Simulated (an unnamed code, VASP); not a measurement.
# Two plane-wave programs on AlNi

```
CELL_PARAMETERS angstrom
1.99685 -2.01179 0.00000
1.99685 2.01179 0.00000
0.00000 0.00000 3.09943
ATOMIC_POSITIONS crystal
Al 0.00000 0.00000 0.00000
Ni 0.50000 0.50000 0.50000
```

Change from the starting cell: strain +0.0300 x Voigt [1, 1, 0, 0, 0, 0], atoms carried along.

Alike in both runs: task single point; functional r2SCAN; k mesh 18 × 18 × 16; occupations gaussian, width 0.15 eV; no spin polarisation.

|  | VASP | unnamed code |
| --- | --- | --- |
| version | VASP 6.6.1 | unnamed code |
| potentials or method | VASP PAW PBE potentials, release 64 (Al, Ni) | scalar-relativistic, plane waves, PAW |
| plane-wave cutoff (eV) | 520 | 500 |
| valence electrons in the cell | 13 | 21 |

```csv
,VASP,unnamed code,unnamed code less VASP
gap on the k mesh at the Fermi level (eV),none,none,-
pressure (GPa),-9.0,-8.8,+0.14
"traceless stress, the component that is largest in VASP (GPa)",-3.28,-3.15,+0.127
```

VASP's potentials were made for PBE, not for r2SCAN. A gap of «none» marks a metal or a gap that the smearing closes. With one functional, cell and mesh, what is left measures potentials, basis and numerics. VASP's potentials hold 13 valence electrons a cell and the unnamed code's 21, so a difference there can come from the potentials and not from the codes.

How long it took:

- unnamed code: 79 s of wall time on 1 thread of an Intel Xeon at 2.5 GHz (Skylake/Cascade Lake), started by `dft run input.yaml --threads 1 --pin off --max-ram 2560MiB --backend cpu --events-out ev --progress --plain --runs-dir out`.

Each run was timed once on a host shared with other jobs, which can slow it. A time includes anything else that the run computed. The unnamed code was a development build.
